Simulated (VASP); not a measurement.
# LiTaO3 (R3c) in VASP: single point with PBEsol

Aim: the single point of LiTaO3 with PBEsol.

Program: VASP 6.6.1. These are calculated values, not measurements. Logs are shortened: lines on timing, memory, paths and dates and some standing lists are left out, and cuts for length are marked.

### 1 The cell of the first run

The structure is trigonal, space group R3c (No. 161). The conventional cell has a = 5.154 Å, b = 5.154 Å, c = 13.783 Å, α = 90.00°, β = 90.00°, γ = 120.00°. Li (site symmetry 3) has 6 O at 1.95 to 2.67 Å within 2.7 Å. Within 2.6 Å of Ta (site symmetry 3) lie 6 O at 1.96 to 2.00 Å. O (site symmetry 1) has 4 Li at 1.95 to 3.21 Å and 2 Ta at 1.96 to 2.00 Å and 12 O at 2.78 to 3.37 Å within 3.4 Å.

### 2 Single point, PBEsol (atoms moved along the polar distortion)

INCAR

```
SYSTEM = LiTaO3
PREC = Accurate
ENCUT = 750
EDIFF = 1E-6
ISMEAR = 0
SIGMA = 0.01
LREAL = .FALSE.
LASPH = .TRUE.
NELM = 120
ALGO = Normal
ISIF = 2
LWAVE = .FALSE.
LCHARG = .TRUE.
GGA = PS
LELF = .TRUE.
LVHAR = .TRUE.
NBANDS = 43
GGA_COMPAT = .FALSE.
```

KPOINTS

```
Automatic mesh
0
G
  6 6 6
  0 0 0
```

POSCAR

```
LiTaO3
1.0
    2.5769999997      1.4878316419      4.5943333305
   -2.5769999997      1.4878316419      4.5943333305
    0.0000000000     -2.9756632887      4.5943333289
Li Ta O
2 2 6
Direct
    0.7431899967      0.7431899967      0.7431899967
    0.2431899967      0.2431899967      0.2431899967
    1.0014231968      1.0014231968      1.0014231968
    0.5014231968      0.5014231968      0.5014231968
    0.2573039466      0.6313265117      0.8756563481
    0.6313265117      0.8756563481      0.2573039466
    0.8756563481      0.2573039466      0.6313265117
    0.3756563481      0.1313265117      0.7573039466
    0.7573039466      0.3756563481      0.1313265117
    0.1313265117      0.7573039466      0.3756563481
```

Potentials or basis: VASP PAW PBE potentials, release 64 (Li_sv, Ta_pv, O).

The run is started by

```bash
$ cat potpaw_PBE.64/Li_sv/POTCAR potpaw_PBE.64/Ta_pv/POTCAR potpaw_PBE.64/O/POTCAR > POTCAR
$ mpirun -np 1 vasp_std > vasp.out
```

OUTCAR:

```text
SYSTEM = LiTaO3
   PREC = Accurate
   ENCUT = 750
   EDIFF = 1E-6
   ISMEAR = 0
   LREAL = .FALSE.
   LASPH = .TRUE.
   NELM = 120
   ISIF = 2
   GGA = PS

 ion  position               nearest neighbor table
   1  0.743  0.743  0.743-   8 1.95   9 1.95  10 1.95
   2  0.243  0.243  0.243-   6 1.95   7 1.95   5 1.95
   3  0.001  0.001  0.001-   5 1.96   7 1.96   6 1.96   9 2.00  10 2.00   8 2.00
   4  0.501  0.501  0.501-  10 1.96   9 1.96   8 1.96   7 2.00   5 2.00   6 2.00
   5  0.257  0.631  0.876-   2 1.95   3 1.96   4 2.00
   6  0.631  0.876  0.257-   2 1.95   3 1.96   4 2.00
   7  0.876  0.257  0.631-   2 1.95   3 1.96   4 2.00
   8  0.376  0.131  0.757-   1 1.95   4 1.96   3 2.00
   9  0.757  0.376  0.131-   1 1.95   4 1.96   3 2.00
  10  0.131  0.757  0.376-   1 1.95   4 1.96   3 2.00

  LATTYP: Found a trigonal (rhomboedric) cell.
 ALAT       =     5.4737985663
 COS(alpha) =     0.5567168639

  Lattice vectors:

 A1 = (   2.5769999997,   1.4878316419,   4.5943333305)
 A2 = (  -2.5769999997,   1.4878316419,   4.5943333305)
 A3 = (   0.0000000000,  -2.9756632887,   4.5943333289)

Analysis of symmetry for initial positions (statically):
=====================================================================
 Subroutine PRICEL returns:
 Original cell was already a primitive cell.

 Routine SETGRP: Setting up the symmetry group for a
 trigonal (rhombohedral) supercell.

 Subroutine GETGRP returns: Found  6 space group operations
 (whereof  3 operations were pure point group operations)
 out of a pool of 12 trial point group operations.

The static configuration has the point symmetry C_3 .
 The point group associated with its full space group is C_3v.

Analysis of symmetry for dynamics (positions and initial velocities):
=====================================================================
 Subroutine PRICEL returns:
 Original cell was already a primitive cell.

 Routine SETGRP: Setting up the symmetry group for a
 trigonal (rhombohedral) supercell.

 Subroutine GETGRP returns: Found  6 space group operations
 (whereof  3 operations were pure point group operations)
 out of a pool of 12 trial point group operations.

The dynamic configuration has the point symmetry C_3 .
 The point group associated with its full space group is C_3v.

 Subroutine INISYM returns: Found  6 space group operations
 (whereof  3 operations are pure point group operations),
 and found     1 'primitive' translations

----------------------------------------------------------------------------------------

                                     Primitive cell

  volume of cell :     105.6920

  direct lattice vectors                    reciprocal lattice vectors
     2.577000000  1.487831642  4.594333330     0.194024059  0.112019843  0.072553145
    -2.577000000  1.487831642  4.594333330    -0.194024059  0.112019843  0.072553145
     0.000000000 -2.975663289  4.594333329     0.000000000 -0.224039685  0.072553145

  length of vectors
     5.473798566  5.473798566  5.473798566     0.235494670  0.235494670  0.235494670

  position of ions in fractional coordinates (direct lattice)
     0.743189997  0.743189997  0.743189997
     0.243189997  0.243189997  0.243189997
     0.001423197  0.001423197  0.001423197
     0.501423197  0.501423197  0.501423197
     0.257303947  0.631326512  0.875656348
     0.631326512  0.875656348  0.257303947
     0.875656348  0.257303947  0.631326512
     0.375656348  0.131326512  0.757303947
     0.757303947  0.375656348  0.131326512
     0.131326512  0.757303947  0.375656348

  ion indices of the primitive-cell ions
   primitive index   ion index
                 1           1
                 2           2
                 3           3
                 4           4
                 5           5
                 6           6
                 7           7
                 8           8
                 9           9
                10          10

----------------------------------------------------------------------------------------

 KPOINTS: Automatic mesh

Automatic generation of k-mesh.
 Grid dimensions read from file:
 generate k-points for:    6    6    6

 Generating k-lattice:

  Cartesian coordinates                     Fractional coordinates (reciprocal lattice)
     0.032337343  0.018669974  0.012092191     0.166666667 -0.000000000  0.000000000
    -0.032337343  0.018669974  0.012092191    -0.000000000  0.166666667  0.000000000
     0.000000000 -0.037339948  0.012092191     0.000000000  0.000000000  0.166666667

  Length of vectors
     0.039249112  0.039249112  0.039249112

  Shift w.r.t. Gamma in fractional coordinates (k-lattice)
     0.000000000  0.000000000  0.000000000

 Subroutine IBZKPT returns following result:
 ===========================================

 Found     32 irreducible k-points:

 Following reciprocal coordinates:
            Coordinates               Weight
  0.000000  0.000000  0.000000      1.000000
  0.166667  0.000000 -0.000000      6.000000
  0.333333  0.000000 -0.000000      6.000000
  0.500000  0.000000  0.000000      3.000000
  0.166667  0.166667 -0.000000      6.000000
  0.333333  0.166667  0.000000     12.000000
[... 16 lines left out ...]
  0.500000  0.500000  0.166667      6.000000
 -0.333333  0.500000  0.166667     12.000000
 [... further k-points ...]
   k-points           NKPTS =     32   k-points in BZ     NKDIM =     32   number of bands    NBANDS=     43
   number of dos      NEDOS =    301   number of ions     NIONS =     10
   total plane-waves  NPLWV = 125000
   dimension x,y,z NGX =    50 NGY =   50 NGZ =   50
   dimension x,y,z NGXF=   100 NGYF=  100 NGZF=  100
   ions per type =               2   2   6
   NGX,Y,Z   is equivalent  to a cutoff of  15.19, 15.19, 15.19 a.u.
   NGXF,Y,Z  is equivalent  to a cutoff of  30.37, 30.37, 30.37 a.u.
 SYSTEM =  LiTaO3
   PREC   = accura    normal or accurate (medium, high low for compatibility)
   ISTART =      0    job   : 0-new  1-cont  2-samecut
   ICHARG =      2    charge: 1-file 2-atom 10-const
   ISPIN  =      1    spin polarized calculation?
   LNONCOLLINEAR =      F non collinear calculations
   LSORBIT =      F    spin-orbit coupling
   LASPH  =      T    aspherical Exc in radial PAW
   ENCUT  =  750.0 eV  55.12 Ry    7.42 a.u.  12.22 12.22 12.22*2*pi/ulx,y,z
   NELM   =    120;   NELMIN=  2; NELMDL= -5     # of ELM steps
   EDIFF  = 0.1E-05   stopping-criterion for ELM
   LREAL  =      F    real-space projection
   EDIFFG = 0.1E-04   stopping-criterion for IOM
   NSW    =      0    number of steps for IOM
   IBRION =     -1    ionic relax: 0-MD 1-quasi-New 2-CG
   NFREE  =      0    steps in history (QN), initial steepest desc. (CG)
   ISIF   =      2    stress and relaxation
   ISYM   =      2    0-nonsym 1-usesym 2-fastsym
   POTIM  = 0.5000    time-step for ionic-motion
   TEBEG  =    0.0;   TEEND  =   0.0 temperature during run
   PSTRESS=    0.0 pullay stress
   NELECT =      64.0000    total number of electrons
   NUPDOWN=      -1.0000    fix difference up-down
   EMIN   =  10.00;   EMAX   =-10.00  energy-range for DOS
   EFERMI =   0.00;   METHOD = LEGACY
   ISMEAR =     0;   SIGMA  =   0.01  broadening in eV -4-tet -1-fermi 0-gaus
   EFERMI_NEDOS =   21; number of points for ismear=-14 and -15
   IALGO  =     38    algorithm
   IMIX   =      4    mixing-type and parameters
     AMIX     =   0.40;   BMIX     =  1.00
     AMIX_MAG =   1.60;   BMIX_MAG =  1.00
  volume/ion in A,a.u.               =      10.57        71.32
  Fermi-wavevector in a.u.,A,eV,Ry     =   1.385014  2.617297 26.099564  1.918264
  Thomas-Fermi vector in A             =   2.509464
   LORBIT       =      0    0 simple, 1 ext, 2 COOP (PROOUT), +10 PAW based schemes
   GGA     = PS    functional components
   LHFCALC =     F    Hartree Fock is set to
   AEXX    =    0.0000 exact exchange contribution
   IVDW    =     0    specifies the selected vdW correction
   LEPSILON=     F    determine dielectric tensor
   LRPA    =     F    only Hartree local field effects (RPA)
 non-spin polarized calculation
 Gauss-broadening in eV      SIGMA  =   0.01
  energy-cutoff  :      750.00
  volume of cell :      105.69
 maximum number of plane-waves:      4958
 NGX is ok and might be reduce to    50
   NGX = 25   NGY = 25   NGZ = 25

 number of electron      64.0000006 magnetization

 Free energy of the ion-electron system (eV)
  ---------------------------------------------------
  ext. energy  EPLUGINS =         0.00000000
  ---------------------------------------------------
  free energy    TOTEN  =       -87.69559492 eV

  energy without entropy =      -87.69559492  energy(sigma->0) =      -87.69559492

 E-fermi :   1.8811     XC(G=0): -11.1029

 val. band max:        1.7251253571   @ k =  -0.1667   0.1667   0.0000
 cond. band min:       5.0027392229   @ k =   0.5000   0.5000   0.0000
 fundamental gap:      3.2776138658
 Fermi energy:         1.8810822104

 k-point     1 :       0.0000    0.0000    0.0000
  band No.  band energies     occupation
      1     -40.2862      2.00000
      2     -40.2838      2.00000
      3     -31.9807      2.00000
      4     -31.9807      2.00000
      5     -31.9541      2.00000
      6     -31.8634      2.00000
[... 35 lines left out ...]
     42      12.6662      0.00000
     43      12.9087      0.00000

 k-point     2 :       0.1667    0.0000   -0.0000
  band No.  band energies     occupation
      1     -40.2861      2.00000
      2     -40.2839      2.00000
      3     -31.9736      2.00000
      4     -31.9732      2.00000
      5     -31.9450      2.00000
      6     -31.8719      2.00000
[... 1004 lines left out ...]
 k-point    24 :      -0.3333    0.5000    0.1667
  band No.  band energies     occupation
      1     -40.2853      2.00000
      2     -40.2848      2.00000
      3     -31.9863      2.00000
      4     -31.9839      2.00000
      5     -31.9449      2.00000
      6     -31.8815      2.00000
[... 35 lines left out ...]
     42      11.7913      0.00000
     43      12.1489      0.00000

 [... further k-points ...]

------------------------ aborting loop because EDIFF is reached ----------------------------------------

  FORCE on cell =-STRESS in cart. coord.  units (eV):
  Direction    XX          YY          ZZ          XY          YZ          ZX
  --------------------------------------------------------------------------------------
  -------------------------------------------------------------------------------------
  Total        0.8275480      0.8275480     -0.6590435      0.0000000      0.0000000     -0.0000000
  in kB       12.5447443     12.5447443     -9.9903954      0.0000000      0.0000000     -0.0000000
  external PRESSURE =       5.0330311 kB  Pullay stress =       0.0000000 kB

 VOLUME and BASIS-vectors are now :
 -----------------------------------------------------------------------------
  energy-cutoff  :      750.00
  volume of cell :      105.69
      direct lattice vectors                 reciprocal lattice vectors
     2.577000000  1.487831642  4.594333330     0.194024059  0.112019843  0.072553145
    -2.577000000  1.487831642  4.594333330    -0.194024059  0.112019843  0.072553145
     0.000000000 -2.975663289  4.594333329     0.000000000 -0.224039685  0.072553145

 POSITION                                       TOTAL-FORCE (eV/Angst)
 -----------------------------------------------------------------------------------
      0.00000     -0.00000     10.24339        -0.000000      0.000000     -0.097169
      0.00000     -0.00000      3.35189        -0.000000      0.000000     -0.097169
      0.00000     -0.00000      0.01962        -0.000000      0.000000     -0.053396
      0.00000     -0.00000      6.91112        -0.000000      0.000000     -0.053396
     -0.96386     -1.28353      8.10572        -0.004350      0.005344      0.050188
     -0.62964      1.47649      8.10572         0.006804      0.001095      0.050188
      1.59349     -0.19296      8.10572        -0.002453     -0.006440      0.050188
      0.62964     -1.49918      5.80856        -0.006804      0.001095      0.050188
      0.98351      1.29487      5.80856         0.002453     -0.006440      0.050188
     -1.61314      0.20431      5.80856         0.004350      0.005344      0.050188
 -----------------------------------------------------------------------------------
    total drift:                                0.000000     -0.000000      0.000612

  FREE ENERGIE OF THE ION-ELECTRON SYSTEM (eV)
  ---------------------------------------------------
  free  energy   TOTEN  =       -87.6955949223 eV

  energy  without entropy=      -87.6955949223  energy(sigma->0) =      -87.69559492
```

Wall time 10 min (1 thread of Oxide Virtual Turin-like, shared host); peak memory 0.43 GiB.

What came out:

| Quantity | Value |
| --- | --- |
| Free energy | -87.6956 eV |
| Pressure | 0.5 GPa |
| Largest force | 0.097 eV/Å |
| Band gap on the k mesh | 3.28 eV (least direct gap 3.36 eV) |

Forces in eV/Å, atoms in the order of the input:
```
Li   0.000  0.000 -0.097
Li   0.000  0.000 -0.097
Ta   0.000  0.000 -0.053
Ta   0.000  0.000 -0.053
O   -0.004  0.005  0.050
O    0.007  0.001  0.050
O   -0.002 -0.006  0.050
O   -0.007  0.001  0.050
O    0.002 -0.006  0.050
O    0.004  0.005  0.050
```

Stress tensor (GPa, compression positive):
```
 1.25  0.00  0.00
 0.00  1.25  0.00
 0.00  0.00 -1.00
```

Levels at points of the mesh, in eV from the valence-band top:
```tsv
k point	band 28	band 29	band 30	band 31	band 32	band 33	band 34	band 35	band 36	band 37
(0.00, 0.00, 0.00)	-0.27	-0.27	-0.13	-0.13	-0.05	3.30	3.30	3.51	5.67	5.67
(0.50, 0.00, 0.00)	-0.51	-0.30	-0.30	-0.25	-0.25	4.83	4.83	5.03	5.03	5.24
(0.50, 0.50, 0.00)	-1.11	-1.06	-0.40	-0.35	-0.32	3.28	4.28	4.76	5.09	5.89
(0.50, 0.50, 0.50)	-0.67	-0.29	-0.29	-0.29	-0.29	5.03	5.03	5.32	5.32	5.32
```

Caveat: the cell differs from its parent crystal (atoms moved along the polar distortion); the PAW data sets were made with another functional, which shifts forces and pressure a little; spin-orbit coupling is left out, which moves the levels of the heavy elements. A k mesh can miss the band edges.
